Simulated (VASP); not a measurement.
# Nb2H3 (P4/mmm) in VASP: single point with PBE

Aim: the single point of Nb2H3 with PBE.

All numbers are computed with VASP 6.6.1; they aren't measurements. Logs are shortened: lines on timing, memory, paths and dates and some standing lists are left out, and cuts for length are marked.

**1. The cell of the first run**

The structure is tetragonal, space group P4/mmm (No. 123). The conventional cell has a = 5.866 Å, b = 5.866 Å, c = 3.163 Å, α = 90.00°, β = 90.00°, γ = 90.00°. Nb (site symmetry m2m) has 4 H at 1.82 to 2.08 Å within 2.4 Å. Within 2.4 Å of H (site symmetry m2m) lie 2 Nb at 1.82 Å and 2 H at 1.93 Å. H (site symmetry mmm) has 4 Nb at 2.08 Å and 8 H at 2.70 Å within 2.8 Å.

The cell was generated, and may not be a known phase.

**2. Single point, PBE, collinear spin**

The input, INCAR:

```
SYSTEM = Nb2H3
PREC     = Accurate       ! precision mode
ENCUT    = 520            ! plane-wave cutoff, eV
EDIFF    = 1E-7           ! SCF threshold, eV
ISMEAR   = 0              ! smearing method
SIGMA    = 0.1            ! smearing width, eV
LREAL    = .FALSE.        ! projectors in reciprocal space
LASPH    = .TRUE.         ! aspherical terms in the spheres
NELM     = 150            ! most SCF steps
ALGO     = Normal         ! electronic algorithm
ISIF     = 2              ! what is computed and relaxed
LWAVE    = .FALSE.        ! write WAVECAR
LCHARG   = .TRUE.         ! write CHGCAR
ISPIN    = 2              ! spin polarisation
MAGMOM   = 1 1 1 1 0 0 0 0 0 0 ! initial moments
LORBIT   = 11             ! projections on sites
LMAXMIX  = 4              ! l up to which the mixer works
GGA      = PE             ! functional
LELF     = .TRUE.         ! ELF
LVHAR    = .TRUE.       
NBANDS   = 44             ! bands
```

The input, KPOINTS:

```
Automatic mesh
0
G
  4 4 6
  0 0 0
```

The input, POSCAR:

```
Nb2H3
1.0
    5.8656805370      0.0000000000      0.0000000000
    0.0000000000      5.8656805370      0.0000000000
    0.0000000000      0.0000000000      3.1626009731
Nb H
4 6
Direct
    0.2269942456      0.2269942456      0.0000000000
    0.7730057544      0.7730057544      0.0000000000
    0.7730057544      0.2269942456      0.0000000000
    0.2269942456      0.7730057544      0.0000000000
    0.3354837572      0.3354837572      0.5000000000
    0.6645162428      0.6645162428      0.5000000000
    0.6645162428      0.3354837572      0.5000000000
    0.3354837572      0.6645162428      0.5000000000
    0.0000000000      0.5000000000      0.0000000000
    0.5000000000      0.0000000000      0.0000000000
```

Potentials or basis: VASP PAW PBE potentials, release 64 (Nb_sv, H).

On the command line:

```bash
cat potpaw_PBE.64/Nb_sv/POTCAR potpaw_PBE.64/H/POTCAR > POTCAR
mpirun -np 1 vasp_std > vasp.out
```

OUTCAR:

```text
SYSTEM = Nb2H3
   PREC = Accurate
   ENCUT = 520
   EDIFF = 1E-7
   ISMEAR = 0
   LREAL = .FALSE.
   LASPH = .TRUE.
   NELM = 150
   ISIF = 2
   ISPIN = 2
   LORBIT = 11
   GGA = PE

 ion  position               nearest neighbor table
   1  0.227  0.227  0.000-   5 1.82   5 1.82   3 2.66   4 2.66
   2  0.773  0.773  0.000-   6 1.82   6 1.82   3 2.66   4 2.66
   3  0.773  0.227  0.000-   7 1.82   7 1.82   1 2.66   2 2.66
   4  0.227  0.773  0.000-   8 1.82   8 1.82   1 2.66   2 2.66
   5  0.335  0.335  0.500-   1 1.82   1 1.82
   6  0.665  0.665  0.500-   2 1.82   2 1.82
   7  0.665  0.335  0.500-   3 1.82   3 1.82
   8  0.335  0.665  0.500-   4 1.82   4 1.82
   9  0.000  0.500  0.000-
  10  0.500  0.000  0.000-

  LATTYP: Found a simple tetragonal cell.
 ALAT       =     5.8656805370
 C/A-ratio  =     0.5391703406

  Lattice vectors:

 A1 = (   5.8656805370,   0.0000000000,   0.0000000000)
 A2 = (   0.0000000000,   5.8656805370,   0.0000000000)
 A3 = (   0.0000000000,   0.0000000000,   3.1626009731)

Analysis of symmetry for initial positions (statically):
=====================================================================
 Subroutine PRICEL returns:
 Original cell was already a primitive cell.

 Routine SETGRP: Setting up the symmetry group for a
 simple tetragonal supercell.

 Subroutine GETGRP returns: Found 16 space group operations
 (whereof 16 operations were pure point group operations)
 out of a pool of 16 trial point group operations.

The static configuration has the point symmetry D_4h.

Analysis of symmetry for dynamics (positions and initial velocities):
=====================================================================
 Subroutine PRICEL returns:
 Original cell was already a primitive cell.

 Routine SETGRP: Setting up the symmetry group for a
 simple tetragonal supercell.

 Subroutine GETGRP returns: Found 16 space group operations
 (whereof 16 operations were pure point group operations)
 out of a pool of 16 trial point group operations.

The dynamic configuration has the point symmetry D_4h.

Analysis of structural, dynamic, and magnetic symmetry:
=====================================================================
 Subroutine PRICEL returns:
 Original cell was already a primitive cell.

 Routine SETGRP: Setting up the symmetry group for a
 simple tetragonal supercell.

 Subroutine GETGRP returns: Found 16 space group operations
 (whereof 16 operations were pure point group operations)
 out of a pool of 16 trial point group operations.

The overall configuration has the point symmetry D_4h.

 Subroutine INISYM returns: Found 16 space group operations
 (whereof 16 operations are pure point group operations),
 and found     1 'primitive' translations

----------------------------------------------------------------------------------------

                                     Primitive cell

  volume of cell :     108.8131

  direct lattice vectors                    reciprocal lattice vectors
     5.865680537  0.000000000  0.000000000     0.170483202  0.000000000  0.000000000
     0.000000000  5.865680537  0.000000000     0.000000000  0.170483202  0.000000000
     0.000000000  0.000000000  3.162600973     0.000000000  0.000000000  0.316195438

  length of vectors
     5.865680537  5.865680537  3.162600973     0.170483202  0.170483202  0.316195438

  position of ions in fractional coordinates (direct lattice)
     0.226994246  0.226994246  0.000000000
     0.773005754  0.773005754  0.000000000
     0.773005754  0.226994246  0.000000000
     0.226994246  0.773005754  0.000000000
     0.335483757  0.335483757  0.500000000
     0.664516243  0.664516243  0.500000000
     0.664516243  0.335483757  0.500000000
     0.335483757  0.664516243  0.500000000
     0.000000000  0.500000000  0.000000000
     0.500000000  0.000000000  0.000000000

  ion indices of the primitive-cell ions
   primitive index   ion index
                 1           1
                 2           2
                 3           3
                 4           4
                 5           5
                 6           6
                 7           7
                 8           8
                 9           9
                10          10

----------------------------------------------------------------------------------------

 KPOINTS: Automatic mesh

Automatic generation of k-mesh.
 Grid dimensions read from file:
 generate k-points for:    4    4    6

 Generating k-lattice:

  Cartesian coordinates                     Fractional coordinates (reciprocal lattice)
     0.042620801  0.000000000  0.000000000     0.250000000  0.000000000  0.000000000
     0.000000000  0.042620801  0.000000000     0.000000000  0.250000000  0.000000000
     0.000000000  0.000000000  0.052699240     0.000000000  0.000000000  0.166666667

  Length of vectors
     0.042620801  0.042620801  0.052699240

  Shift w.r.t. Gamma in fractional coordinates (k-lattice)
     0.000000000  0.000000000  0.000000000

 Subroutine IBZKPT returns following result:
 ===========================================

 Found     24 irreducible k-points:

 Following reciprocal coordinates:
            Coordinates               Weight
  0.000000  0.000000  0.000000      1.000000
  0.250000  0.000000  0.000000      4.000000
  0.500000  0.000000  0.000000      2.000000
  0.250000  0.250000  0.000000      4.000000
  0.500000  0.250000  0.000000      4.000000
  0.500000  0.500000  0.000000      1.000000
[... 16 lines left out ...]
  0.500000  0.250000  0.500000      4.000000
  0.500000  0.500000  0.500000      1.000000
   k-points           NKPTS =     24   k-points in BZ     NKDIM =     24   number of bands    NBANDS=     44
   number of dos      NEDOS =    301   number of ions     NIONS =     10
   total plane-waves  NPLWV =  55296
   dimension x,y,z NGX =    48 NGY =   48 NGZ =   24
   dimension x,y,z NGXF=    96 NGYF=   96 NGZF=   48
   ions per type =               4   6
   NGX,Y,Z   is equivalent  to a cutoff of  13.60, 13.60, 12.62 a.u.
   NGXF,Y,Z  is equivalent  to a cutoff of  27.21, 27.21, 25.23 a.u.
 SYSTEM =  Nb2H3
   PREC   = accura    normal or accurate (medium, high low for compatibility)
   ISTART =      0    job   : 0-new  1-cont  2-samecut
   ICHARG =      2    charge: 1-file 2-atom 10-const
   ISPIN  =      2    spin polarized calculation?
   LNONCOLLINEAR =      F non collinear calculations
   LSORBIT =      F    spin-orbit coupling
   LASPH  =      T    aspherical Exc in radial PAW
   ENCUT  =  520.0 eV  38.22 Ry    6.18 a.u.  10.91 10.91  5.88*2*pi/ulx,y,z
   NELM   =    150;   NELMIN=  2; NELMDL= -5     # of ELM steps
   EDIFF  = 0.1E-06   stopping-criterion for ELM
   LREAL  =      F    real-space projection
   EDIFFG = 0.1E-05   stopping-criterion for IOM
   NSW    =      0    number of steps for IOM
   IBRION =     -1    ionic relax: 0-MD 1-quasi-New 2-CG
   NFREE  =      0    steps in history (QN), initial steepest desc. (CG)
   ISIF   =      2    stress and relaxation
   ISYM   =      2    0-nonsym 1-usesym 2-fastsym
   POTIM  = 0.5000    time-step for ionic-motion
   TEBEG  =    0.0;   TEEND  =   0.0 temperature during run
   PSTRESS=    0.0 pullay stress
   NELECT =      58.0000    total number of electrons
   NUPDOWN=      -1.0000    fix difference up-down
   EMIN   =  10.00;   EMAX   =-10.00  energy-range for DOS
   EFERMI =   0.00;   METHOD = LEGACY
   ISMEAR =     0;   SIGMA  =   0.10  broadening in eV -4-tet -1-fermi 0-gaus
   EFERMI_NEDOS =   21; number of points for ismear=-14 and -15
   IALGO  =     38    algorithm
   IMIX   =      4    mixing-type and parameters
     AMIX     =   0.40;   BMIX     =  1.00
     AMIX_MAG =   1.60;   BMIX_MAG =  1.00
  volume/ion in A,a.u.               =      10.88        73.43
  Fermi-wavevector in a.u.,A,eV,Ry     =   1.327365  2.508356 23.972082  1.761898
  Thomas-Fermi vector in A             =   2.456683
   LORBIT       =     11    0 simple, 1 ext, 2 COOP (PROOUT), +10 PAW based schemes
   GGA     = PE    functional components
   LHFCALC =     F    Hartree Fock is set to
   AEXX    =    0.0000 exact exchange contribution
   IVDW    =     0    specifies the selected vdW correction
   LEPSILON=     F    determine dielectric tensor
   LRPA    =     F    only Hartree local field effects (RPA)
 spin polarized calculation
 Gauss-broadening in eV      SIGMA  =   0.10
  energy-cutoff  :      520.00
  volume of cell :      108.81
 maximum number of plane-waves:      2976
 NGX is ok and might be reduce to    48

 number of electron      58.0000002 magnetization      -0.0000382

 number of electron      58.0000002 magnetization       0.0001451

 Free energy of the ion-electron system (eV)
  ---------------------------------------------------
  ext. energy  EPLUGINS =         0.00000000
  ---------------------------------------------------
  free energy    TOTEN  =       -57.52086771 eV

  energy without entropy =      -57.49828238  energy(sigma->0) =      -57.50957505

 E-fermi :   7.1638     XC(G=0): -10.9988

 val. band max:        7.1570857671   @ k =   0.2500   0.2500   0.1667
 cond. band min:       7.1812750241   @ k =   0.5000   0.0000   0.3333
 fundamental gap:      0.0241892570
 Fermi energy:         7.1637871461

 spin component 1

 k-point     1 :       0.0000    0.0000    0.0000
  band No.  band energies     occupation
      1     -47.6870      1.00000
      2     -47.5582      1.00000
      3     -47.5582      1.00000
      4     -47.4335      1.00000
      5     -24.2958      1.00000
      6     -24.2088      1.00000
[... 1045 lines left out ...]
     40      12.2118      0.00000
     41      12.2219      0.00000
 Fermi energy:         7.1637871461

 spin component 2

 k-point     1 :       0.0000    0.0000    0.0000
  band No.  band energies     occupation
      1     -47.6869      1.00000
      2     -47.5582      1.00000
      3     -47.5582      1.00000
      4     -47.4335      1.00000
      5     -24.2958      1.00000
      6     -24.2087      1.00000
[... 1045 lines left out ...]
     40      12.2119      0.00000
     41      12.2219      0.00000
 [bands above 41 left out]

------------------------ aborting loop because EDIFF is reached ----------------------------------------

  FORCE on cell =-STRESS in cart. coord.  units (eV):
  Direction    XX          YY          ZZ          XY          YZ          ZX
  --------------------------------------------------------------------------------------
  -------------------------------------------------------------------------------------
  Total       -0.1329386     -0.1329386     -0.3088410      0.0000000      0.0000000      0.0000000
  in kB       -1.9574046     -1.9574046     -4.5474122      0.0000000      0.0000000      0.0000000
  external PRESSURE =      -2.8207404 kB  Pullay stress =       0.0000000 kB

 VOLUME and BASIS-vectors are now :
 -----------------------------------------------------------------------------
  energy-cutoff  :      520.00
  volume of cell :      108.81
      direct lattice vectors                 reciprocal lattice vectors
     5.865680537  0.000000000  0.000000000     0.170483202  0.000000000  0.000000000
     0.000000000  5.865680537  0.000000000     0.000000000  0.170483202  0.000000000
     0.000000000  0.000000000  3.162600973     0.000000000  0.000000000  0.316195438

 POSITION                                       TOTAL-FORCE (eV/Angst)
 -----------------------------------------------------------------------------------
      1.33148      1.33148      0.00000         0.005406      0.005406      0.000000
      4.53420      4.53420      0.00000        -0.005406     -0.005406     -0.000000
      4.53420      1.33148      0.00000        -0.005406      0.005406      0.000000
      1.33148      4.53420      0.00000         0.005406     -0.005406     -0.000000
      1.96784      1.96784      1.58130        -0.007686     -0.007686      0.000000
      3.89784      3.89784      1.58130         0.007686      0.007686      0.000000
      3.89784      1.96784      1.58130         0.007686     -0.007686     -0.000000
      1.96784      3.89784      1.58130        -0.007686      0.007686      0.000000
      0.00000      2.93284      0.00000         0.000000      0.000000      0.000000
      2.93284      0.00000      0.00000         0.000000      0.000000      0.000000
 -----------------------------------------------------------------------------------
    total drift:                               -0.000000      0.000000     -0.000000

  FREE ENERGIE OF THE ION-ELECTRON SYSTEM (eV)
  ---------------------------------------------------
  free  energy   TOTEN  =       -57.5208677134 eV

  energy  without entropy=      -57.4982823792  energy(sigma->0) =      -57.50957505

 total charge

# of ion       s       p       d       tot
------------------------------------------
    1        2.195   5.996   2.500  10.691
    2        2.195   5.996   2.500  10.691
    3        2.195   5.996   2.500  10.691
    4        2.195   5.996   2.500  10.691
    5        0.583   0.017   0.000   0.600
    6        0.583   0.017   0.000   0.600
    7        0.583   0.017   0.000   0.600
    8        0.583   0.017   0.000   0.600
    9        0.543   0.015   0.000   0.558
   10        0.543   0.015   0.000   0.558
--------------------------------------------------
tot         12.201  24.079  10.001  46.282

 magnetization (x)

# of ion       s       p       d       tot
------------------------------------------
    1       -0.000   0.000   0.000   0.000
    2       -0.000   0.000   0.000   0.000
    3       -0.000   0.000   0.000   0.000
    4       -0.000   0.000   0.000   0.000
    5       -0.000   0.000   0.000  -0.000
    6       -0.000   0.000   0.000  -0.000
    7       -0.000   0.000   0.000  -0.000
    8       -0.000   0.000   0.000  -0.000
    9       -0.000   0.000   0.000  -0.000
   10       -0.000   0.000   0.000  -0.000
--------------------------------------------------
tot         -0.000   0.000   0.000   0.000
```

It took 1.9 min on 1 thread of Intel Xeon 6975P-C (Granite Rapids), shared host; peak memory 0.35 GiB.

What came out:

```yaml
Free_energy: -57.5209 eV
Pressure: -0.3 GPa
Largest_force: 0.011 eV/Å
Band_gap_on_the_k_mesh: zero (filled and empty bands overlap)
Net_moment: 0.00 μB per cell
Valence_electrons_inside_the_program's_atomic_spheres: Nb 10.69; H 0.60, 0.56 (each value once)
```

Forces in eV/Å, atoms in the order of the input:
```
Nb   0.005  0.005  0.000
Nb  -0.005 -0.005  0.000
Nb  -0.005  0.005  0.000
Nb   0.005 -0.005  0.000
H   -0.008 -0.008  0.000
H    0.008  0.008  0.000
H    0.008 -0.008  0.000
H   -0.008  0.008  0.000
H    0.000  0.000  0.000
H    0.000  0.000  0.000
```

The gap in the log of VASP goes by the Fermi energy; the results here count the filled bands.